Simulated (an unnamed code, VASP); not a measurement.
Two plane-wave programs on Si4Hg

```
CELL_PARAMETERS angstrom
2.49896 -2.49902 0.00000
2.49896 2.49902 0.00000
0.00000 0.00000 7.68908
ATOMIC_POSITIONS crystal
Si 0.00000 0.50000 0.83664
Si 0.50000 0.00000 0.16336
Si 0.00000 0.50000 0.16336
Si 0.50000 0.00000 0.83664
Hg 0.50000 0.50000 0.50000
```

Alike in both runs: functional PBE; k mesh 10 × 10 × 6; occupations gaussian, width 0.1 eV; no spin polarisation.

The unnamed code relaxed the structure, and its values are those at the end. VASP's run is a single point on that final structure, the one shown.

|  | VASP | unnamed code |
| --- | --- | --- |
| version | VASP 6.6.1 | unnamed code |
| potentials or method | VASP PAW PBE potentials, release 64 (Si, Hg) | scalar-relativistic, plane waves, PAW |
| plane-wave cutoff (eV) | 500 | 420 |
| valence electrons in the cell | 28 | 36 |

VASP gave:

| Item | Value |
| --- | --- |
| gap on the k mesh at the Fermi level (eV) | none |
| pressure (GPa) | 0.0 |
| rms of the force components (eV/Å) | 0.005 |

Problem. What did the unnamed code give for the same quantities?

Solution. gap on the k mesh at the Fermi level (eV): none; pressure (GPa): 0.0; rms of the force components (eV/Å): 0.000.

A gap of «none» marks a metal or a gap that the smearing closes. With one functional, cell and mesh, what is left measures potentials, basis and numerics. VASP's potentials hold 28 valence electrons a cell and the unnamed code's 36, so a difference there can come from the potentials and not from the codes.

Spin-orbit coupling is off throughout.

Time and hardware:

- unnamed code: 87 s of wall time on 1 thread of an Arm Neoverse V1, started by `dft run input.yaml --threads 1 --pin off --max-ram 2560MiB --backend cpu --events-out ev --progress --plain --runs-dir out`.

Each run was timed once on a host shared with other jobs, which can slow it. The unnamed code's time covers its whole relaxation, of 6 steps. The unnamed code was a development build.
